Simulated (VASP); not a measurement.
# CuO (C2/c) in VASP: notebook

Runs on CuO. Level: PBE. Tasks: single point.

All numbers are computed with VASP 6.6.1; they aren't measurements. Logs are shortened: lines on timing, memory, paths and dates and some standing lists are left out, and cuts for length are marked.

### 1 The cell of the first run

The typed cell holds 4 atoms: a = 2.949 Å, b = 2.949 Å, c = 5.151 Å, α = 90.04°, β = 90.04°, γ = 89.84°.

### 2 Single point, PBE

File INCAR:

```
PREC = Accurate ; ENCUT = 520
EDIFF = 1E-6 ; ISMEAR = 0
SIGMA = 0.1 ; LREAL = False
LASPH = True ; NELM = 100
ALGO = Normal ; ISIF = 2
LWAVE = False ; LCHARG = True
GGA = PE ; LELF = True
LVHAR = True ; NBANDS = 25
```

File KPOINTS:

```
regular mesh
0
Gamma
  14 14 8
```

File POSCAR:

```
CuO
1.0
    2.0874677351     -2.0822254519      0.0442568879
    2.0874677351      2.0822254519      0.0442568879
   -0.1139935973      0.0000000000      5.1499703572
Cu O
2 2
Direct
    0.5000000000      0.0000000000      0.5000000000
    0.0000000000      0.5000000000      0.0000000000
    0.5002453213      0.4997546787      0.2500000000
    0.4997546787      0.5002453213      0.7500000000
```

Potentials or basis: VASP PAW PBE potentials, release 64 (Cu, O).

Command:

```
> cat potpaw_PBE.64/Cu/POTCAR potpaw_PBE.64/O/POTCAR > POTCAR
> mpirun -np 1 vasp_std > vasp.out
```

OUTCAR:

```text
PREC = Accurate
   ENCUT = 520
   EDIFF = 1E-6
   ISMEAR = 0
   LREAL = False
   LASPH = True
   NELM = 100
   ISIF = 2
   GGA = PE

 ion  position               nearest neighbor table
   1  0.500  0.000  0.500-   4 1.96   3 1.96   4 1.96   3 1.96
   2  0.000  0.500  0.000-   3 1.96   4 1.96   4 1.96   3 1.96
   3  0.500  0.500  0.250-   1 1.96   2 1.96   2 1.96   1 1.96
   4  0.500  0.500  0.750-   2 1.96   1 1.96   2 1.96   1 1.96

  LATTYP: Found a base centered monoclinic cell.
 ALAT       =     4.1758736653
 B/A-ratio  =     0.9972645816
 C/A-ratio  =     1.2335698416
 COS(beta)  =    -0.0009331361

  Lattice vectors:

 A1 = (   2.0874677351,  -2.0822254519,   0.0442568879)
 A2 = (   2.0874677351,   2.0822254519,   0.0442568879)
 A3 = (  -0.1139935973,   0.0000000000,   5.1499703572)

Analysis of symmetry for initial positions (statically):
=====================================================================
 Subroutine PRICEL returns:
 Original cell was already a primitive cell.

 Routine SETGRP: Setting up the symmetry group for a
 base centered monoclinic supercell.

 Subroutine GETGRP returns: Found  4 space group operations
 (whereof  2 operations were pure point group operations)
 out of a pool of  4 trial point group operations.

The static configuration has the point symmetry S_2 .
 The point group associated with its full space group is C_2h.

Analysis of symmetry for dynamics (positions and initial velocities):
=====================================================================
 Subroutine PRICEL returns:
 Original cell was already a primitive cell.

 Routine SETGRP: Setting up the symmetry group for a
 base centered monoclinic supercell.

 Subroutine GETGRP returns: Found  4 space group operations
 (whereof  2 operations were pure point group operations)
 out of a pool of  4 trial point group operations.

The dynamic configuration has the point symmetry S_2 .
 The point group associated with its full space group is C_2h.

 Subroutine INISYM returns: Found  4 space group operations
 (whereof  2 operations are pure point group operations),
 and found     1 'primitive' translations

----------------------------------------------------------------------------------------

                                     Primitive cell

  volume of cell :      44.7905

  direct lattice vectors                    reciprocal lattice vectors
     2.087467735 -2.082225452  0.044256888     0.239412308 -0.240127696  0.005299345
     2.087467735  2.082225452  0.044256888     0.239412308  0.240127696  0.005299345
    -0.113993597  0.000000000  5.149970357    -0.004114837  0.000000000  0.194084794

  length of vectors
     2.948752796  2.948752796  5.151231816     0.339127773  0.339127773  0.194128409

  position of ions in fractional coordinates (direct lattice)
     0.500000000  0.000000000  0.500000000
     0.000000000  0.500000000  1.000000000
     0.500245321  0.499754679  0.250000000
     0.499754679  0.500245321  0.750000000

  ion indices of the primitive-cell ions
   primitive index   ion index
                 1           1
                 2           2
                 3           3
                 4           4

----------------------------------------------------------------------------------------

 KPOINTS: regular mesh

Automatic generation of k-mesh.
 Grid dimensions read from file:
 generate k-points for:   14   14    8

 Generating k-lattice:

  Cartesian coordinates                     Fractional coordinates (reciprocal lattice)
     0.017100879 -0.017151978  0.000378525     0.071428571  0.000000000 -0.000000000
     0.017100879  0.017151978  0.000378525     0.000000000  0.071428571 -0.000000000
    -0.000514355  0.000000000  0.024260599    -0.000000000 -0.000000000  0.125000000

  Length of vectors
     0.024223412  0.024223412  0.024266051

  Shift w.r.t. Gamma in fractional coordinates (k-lattice)
     0.000000000  0.000000000  0.000000000

 Subroutine IBZKPT returns following result:
 ===========================================

 Found    429 irreducible k-points:

 Following reciprocal coordinates:
            Coordinates               Weight
  0.000000  0.000000  0.000000      1.000000
  0.071429  0.000000 -0.000000      4.000000
  0.142857  0.000000 -0.000000      4.000000
  0.214286 -0.000000 -0.000000      4.000000
  0.285714 -0.000000  0.000000      4.000000
  0.357143  0.000000 -0.000000      4.000000
[... 16 lines left out ...]
  0.214286  0.142857 -0.000000      4.000000
  0.285714  0.142857  0.000000      4.000000
 [... further k-points ...]
   k-points           NKPTS =    429   k-points in BZ     NKDIM =    429   number of bands    NBANDS=     25
   number of dos      NEDOS =    301   number of ions     NIONS =      4
   total plane-waves  NPLWV =  23040
   dimension x,y,z NGX =    24 NGY =   24 NGZ =   40
   dimension x,y,z NGXF=    48 NGYF=   48 NGZF=   80
   ions per type =               2   2
   NGX,Y,Z   is equivalent  to a cutoff of  13.53, 13.53, 12.91 a.u.
   NGXF,Y,Z  is equivalent  to a cutoff of  27.06, 27.06, 25.82 a.u.
 SYSTEM =  unknown system
   PREC   = accura    normal or accurate (medium, high low for compatibility)
   ISTART =      0    job   : 0-new  1-cont  2-samecut
   ICHARG =      2    charge: 1-file 2-atom 10-const
   ISPIN  =      1    spin polarized calculation?
   LNONCOLLINEAR =      F non collinear calculations
   LSORBIT =      F    spin-orbit coupling
   LASPH  =      T    aspherical Exc in radial PAW
   ENCUT  =  520.0 eV  38.22 Ry    6.18 a.u.   5.48  5.48  9.58*2*pi/ulx,y,z
   NELM   =    100;   NELMIN=  2; NELMDL= -5     # of ELM steps
   EDIFF  = 0.1E-05   stopping-criterion for ELM
   LREAL  =      F    real-space projection
   EDIFFG = 0.1E-04   stopping-criterion for IOM
   NSW    =      0    number of steps for IOM
   IBRION =     -1    ionic relax: 0-MD 1-quasi-New 2-CG
   NFREE  =      0    steps in history (QN), initial steepest desc. (CG)
   ISIF   =      2    stress and relaxation
   ISYM   =      2    0-nonsym 1-usesym 2-fastsym
   POTIM  = 0.5000    time-step for ionic-motion
   TEBEG  =    0.0;   TEEND  =   0.0 temperature during run
   PSTRESS=    0.0 pullay stress
   NELECT =      34.0000    total number of electrons
   NUPDOWN=      -1.0000    fix difference up-down
   EMIN   =  10.00;   EMAX   =-10.00  energy-range for DOS
   EFERMI =   0.00;   METHOD = LEGACY
   ISMEAR =     0;   SIGMA  =   0.10  broadening in eV -4-tet -1-fermi 0-gaus
   EFERMI_NEDOS =   21; number of points for ismear=-14 and -15
   IALGO  =     38    algorithm
   IMIX   =      4    mixing-type and parameters
     AMIX     =   0.40;   BMIX     =  1.00
     AMIX_MAG =   1.60;   BMIX_MAG =  1.00
  volume/ion in A,a.u.               =      11.20        75.57
  Fermi-wavevector in a.u.,A,eV,Ry     =   1.493387  2.822093 30.343792  2.230206
  Thomas-Fermi vector in A             =   2.605794
   LORBIT       =      0    0 simple, 1 ext, 2 COOP (PROOUT), +10 PAW based schemes
   GGA     = PE    functional components
   LHFCALC =     F    Hartree Fock is set to
   AEXX    =    0.0000 exact exchange contribution
   IVDW    =     0    specifies the selected vdW correction
   LEPSILON=     F    determine dielectric tensor
   LRPA    =     F    only Hartree local field effects (RPA)
 non-spin polarized calculation
 Gauss-broadening in eV      SIGMA  =   0.10
  energy-cutoff  :      520.00
  volume of cell :       44.79
 maximum number of plane-waves:      1236
 NGX is ok and might be reduce to    24

 number of electron      34.0000018 magnetization

 Free energy of the ion-electron system (eV)
  ---------------------------------------------------
  ext. energy  EPLUGINS =         0.00000000
  ---------------------------------------------------
  free energy    TOTEN  =       -19.73585021 eV

  energy without entropy =      -19.72295784  energy(sigma->0) =      -19.72940403

 E-fermi :   4.7752     XC(G=0): -11.2570

 val. band max:        4.7743424076   @ k =  -0.4286  -0.4286   0.3750
 cond. band min:       4.7755826681   @ k =   0.3571   0.0000   0.1250
 fundamental gap:      0.0012402605
 Fermi energy:         4.7751653802

 k-point     1 :       0.0000    0.0000    0.0000
  band No.  band energies     occupation
      1     -14.9483      2.00000
      2     -13.6549      2.00000
      3      -3.2353      2.00000
      4      -0.6015      2.00000
      5      -0.5959      2.00000
      6       1.0877      2.00000
[... 17 lines left out ...]
     24      19.1800      0.00000
     25      19.4826      0.00000

 k-point     2 :       0.0714    0.0000   -0.0000
  band No.  band energies     occupation
      1     -14.9224      2.00000
      2     -13.6470      2.00000
      3      -3.1889      2.00000
      4      -0.6229      2.00000
      5      -0.5852      2.00000
      6       0.7693      2.00000
[... 17 lines left out ...]
     24      19.2617      0.00000
     25      19.5144      0.00000

 k-point     3 :       0.1429    0.0000   -0.0000
  band No.  band energies     occupation
      1     -14.8481      2.00000
      2     -13.6249      2.00000
      3      -3.0559      2.00000
      4      -0.6812      2.00000
      5      -0.5476      2.00000
      6       0.1363      2.00000
[... 17 lines left out ...]
     24      19.4707      0.00000
     25      19.5493      0.00000

 k-point     4 :       0.2143   -0.0000   -0.0000
  band No.  band energies     occupation
      1     -14.7376      2.00000
      2     -13.5926      2.00000
      3      -2.8557      2.00000
      4      -0.7428      2.00000
      5      -0.5655      2.00000
      6      -0.4919      2.00000
[... 17 lines left out ...]
     24      19.4274      0.00000
     25      19.6407      0.00000

 k-point     5 :       0.2857   -0.0000    0.0000
  band No.  band energies     occupation
      1     -14.6100      2.00000
      2     -13.5565      2.00000
      3      -2.6211      2.00000
      4      -1.2214      2.00000
      5      -0.7774      2.00000
      6      -0.4284      2.00000
[... 17 lines left out ...]
     24      19.0050      0.00000
     25      19.6032      0.00000

 k-point     6 :       0.3571    0.0000   -0.0000
  band No.  band energies     occupation
      1     -14.4905      2.00000
      2     -13.5237      2.00000
      3      -2.3975      2.00000
      4      -1.7497      2.00000
      5      -0.7699      2.00000
      6      -0.3696      2.00000
[... 17 lines left out ...]
     24      18.2822      0.00000
     25      19.4668      0.00000
[... 393 lines left out ...]
 k-point    21 :      -0.0714    0.0714    0.0000
  band No.  band energies     occupation
      1     -14.8963      2.00000
      2     -13.6392      2.00000
      3      -3.1423      2.00000
      4      -0.6223      2.00000
      5      -0.5962      2.00000
      6       0.6723      2.00000
[... 17 lines left out ...]
     24      19.1689      0.00000
     25      19.4970      0.00000

 k-point    22 :       0.1429    0.1429   -0.0000
  band No.  band energies     occupation
      1     -14.7495      2.00000
      2     -13.5965      2.00000
      3      -2.8758      2.00000
      4      -0.6612      2.00000
      5      -0.5870      2.00000
      6       0.0206      2.00000
[... 17 lines left out ...]
     24      17.5981      0.00000
     25      19.7645      0.00000

 k-point    23 :       0.2143    0.1429   -0.0000
  band No.  band energies     occupation
      1     -14.6410      2.00000
      2     -13.5660      2.00000
      3      -2.6739      2.00000
      4      -0.6986      2.00000
      5      -0.5416      2.00000
      6      -0.5394      2.00000
[... 17 lines left out ...]
     24      17.3210      0.00000
     25      19.7922      0.00000

 k-point    24 :       0.2857    0.1429    0.0000
  band No.  band energies     occupation
      1     -14.5159      2.00000
      2     -13.5318      2.00000
      3      -2.4366      2.00000
      4      -1.1614      2.00000
      5      -0.7164      2.00000
      6      -0.4786      2.00000
[... 17 lines left out ...]
     24      17.5930      0.00000
     25      19.4698      0.00000

 [... further k-points ...]
[... 5 lines left out ...]
  --------------------------------------------------------------------------------------
  -------------------------------------------------------------------------------------
  Total        0.1528148      0.1633859      0.2695025      0.0000000      0.0000000      0.0005131
  in kB        5.4662560      5.8443903      9.6402284      0.0000000      0.0000000      0.0183536
  external PRESSURE =       6.9836249 kB  Pullay stress =       0.0000000 kB

 VOLUME and BASIS-vectors are now :
 -----------------------------------------------------------------------------
  energy-cutoff  :      520.00
  volume of cell :       44.79
      direct lattice vectors                 reciprocal lattice vectors
     2.087467735 -2.082225452  0.044256888     0.239412308 -0.240127696  0.005299345
     2.087467735  2.082225452  0.044256888     0.239412308  0.240127696  0.005299345
    -0.113993597  0.000000000  5.149970357    -0.004114837  0.000000000  0.194084794

 POSITION                                       TOTAL-FORCE (eV/Angst)
 -----------------------------------------------------------------------------------
      0.98674     -1.04111      2.59711        -0.000000     -0.000000      0.000000
      1.04373      1.04111      0.02213        -0.000000     -0.000000      0.000000
      2.05897     -0.00102      1.33175        -0.000000     -0.000034      0.000000
      2.00197      0.00102      3.90673         0.000000      0.000034     -0.000000
 -----------------------------------------------------------------------------------
    total drift:                                0.000000      0.000000     -0.000000

  FREE ENERGIE OF THE ION-ELECTRON SYSTEM (eV)
  ---------------------------------------------------
  free  energy   TOTEN  =       -19.7358502113 eV

  energy  without entropy=      -19.7229578440  energy(sigma->0) =      -19.72940403
```

Run time: 2.4 min. Hardware: 1 thread of Intel Xeon 6975P-C (Granite Rapids), shared host; peak memory 0.48 GiB.

What came out:

- Free energy: -19.7359 eV
- Pressure: 0.7 GPa
- Band gap on the k mesh: zero (bands 17 and 18 overlap by 1.18 eV)

Caveat: semilocal functionals often make such compounds metallic where correlation or magnetic order opens a gap, which also shifts bond lengths. With open d or f shells a metallic result of PBE can be an artefact of self-interaction; +U or a hybrid may open a gap.

### 3 Single point, PBE

This run uses another cell than the first one, of 11.46 Å³/atom.

File INCAR:

```
SYSTEM = CuO
PREC     = Accurate       ! precision mode
ENCUT    = 520            ! plane-wave cutoff, eV
EDIFF    = 1E-6           ! SCF threshold, eV
ISMEAR   = 0              ! smearing method
SIGMA    = 0.1            ! smearing width, eV
LREAL    = .FALSE.        ! projectors in reciprocal space
LASPH    = .TRUE.         ! aspherical terms in the spheres
NELM     = 100            ! most SCF steps
ALGO     = Normal         ! electronic algorithm
ISIF     = 2              ! what is computed and relaxed
LWAVE    = .FALSE.        ! write WAVECAR
LCHARG   = .FALSE.        ! write CHGCAR
GGA      = PE             ! functional
NBANDS   = 25             ! bands
```

File KPOINTS:

```
regular mesh
0
G
  14 14 8
  0 0 0
```

File POSCAR:

```
CuO
1.0
    2.1081774956     -2.1055025612      0.0450653929
    2.1081774956      2.1055025612      0.0450653929
   -0.1133670167      0.0000000000      5.1611557356
Cu O
2 2
Direct
    0.5000000000      0.0000000000      0.5000000000
    0.0000000000      0.5000000000      0.0000000000
    0.5001524418      0.4998475582      0.2500000000
    0.4998475582      0.5001524418      0.7500000000
```

Potentials or basis: VASP PAW PBE potentials, release 64 (Cu, O).

Command:

```
> cat potpaw_PBE.64/Cu/POTCAR potpaw_PBE.64/O/POTCAR > POTCAR
> mpirun -np 1 vasp_std > vasp.out
```

Run time: 2.5 min. Hardware: 1 thread of Intel Xeon 6975P-C (Granite Rapids), shared host; peak memory 0.47 GiB.

Results (log left out):

```yaml
Free_energy: -19.7308 eV
Pressure: -2.4 GPa
Band_gap_on_the_k_mesh: zero (bands 17 and 18 overlap by 1.19 eV)
```

Stress tensor (GPa, compression positive):
```
-2.51  0.00  0.00
 0.00 -2.48  0.00
 0.00  0.00 -2.18
```

Levels at points of the mesh, in eV from the Fermi level:
| k point | band 15 | band 16 | band 17 | band 18 | band 19 | band 20 |
| --- | --- | --- | --- | --- | --- | --- |
| (0.00, 0.00, 0.00) | -2.22 | -1.82 | 0.65 | 0.65 | 1.32 | 6.04 |
| (0.50, 0.00, 0.00) | -1.54 | -1.46 | 0.20 | 0.46 | 3.83 | 5.72 |
| (0.50, 0.50, 0.00) | -1.61 | -1.19 | -1.19 | 1.07 | 2.21 | 7.21 |
| (0.00, 0.00, 0.50) | -1.52 | -1.52 | 0.11 | 0.11 | 3.38 | 3.38 |
| (0.50, 0.00, 0.50) | -1.97 | -1.79 | -0.21 | 0.65 | 4.36 | 5.76 |
| (0.50, 0.50, 0.50) | -1.40 | -1.40 | -0.54 | -0.54 | 4.04 | 4.04 |

Caveat: semilocal functionals often make such compounds metallic where correlation or magnetic order opens a gap, which also shifts bond lengths. With open d or f shells a metallic result of PBE can be an artefact of self-interaction; +U or a hybrid may open a gap.
